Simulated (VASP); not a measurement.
Input of a VASP 6.6.1 run:

Contents of INCAR:

```
SYSTEM = Ta2AlF3
ALGO     = Normal         ! electronic algorithm
EDIFF    = 1E-6           ! SCF threshold, eV
ENCUT    = 600            ! plane-wave cutoff, eV
GGA      = PE             ! functional
GGA_COMPAT= .False.      
ISIF     = 2              ! what is computed and relaxed
ISMEAR   = 0              ! smearing method
ISPIN    = 2              ! spin polarisation
LASPH    = .True.         ! aspherical terms in the spheres
LCHARG   = .False.        ! write CHGCAR
LMAXMIX  = 4              ! l up to which the mixer works
LORBIT   = 11             ! projections on sites
LREAL    = .False.        ! projectors in reciprocal space
LWAVE    = .False.        ! write WAVECAR
MAGMOM   = 1 1 0 0 0 0    ! initial moments
NBANDS   = 36             ! bands
NELM     = 200            ! most SCF steps
PREC     = Accurate       ! precision mode
SIGMA    = 0.1            ! smearing width, eV
```

The input KPOINTS:

```
k-points
0
Gamma
  6 6 6
  0 0 0
```

The input POSCAR:

```
Ta2AlF3
1.0
    2.5480661600      1.4711266800      3.7462167300
   -2.5480661600      1.4711266800      3.7462167300
    0.0000000000     -2.9422533700      3.7462167300
Ta Al F
2 1 3
Direct
    0.8720504600      0.8720504600      0.8720504600
    0.1279495400      0.1279495400      0.1279495400
    0.5000000000      0.5000000000      0.5000000000
    0.5000000000      0.5000000000      0.0000000000
    0.0000000000      0.5000000000      0.5000000000
    0.5000000000      0.0000000000      0.5000000000
```

Potentials or basis: VASP PAW PBE potentials, release 64 (Ta_pv, Al, F).

Launch:

```sh
$ cat potpaw_PBE.64/Ta_pv/POTCAR potpaw_PBE.64/Al/POTCAR potpaw_PBE.64/F/POTCAR > POTCAR
$ mpirun -np 1 vasp_std > vasp.out
```

(1) Estimate the largest force.

(2) Predict the band gap on the k mesh.

## Answers

(1) 0.879 eV/Å.

(2) zero (filled and empty bands overlap).

Caveat: the cell stands under tension; spin-orbit coupling is left out, which moves the levels of the heavy elements.

The PBE single point behind this (6 atoms in its input) took 9.6 min (wall time) on one MPI rank of virtual AMD Turin. The host was shared with other jobs.
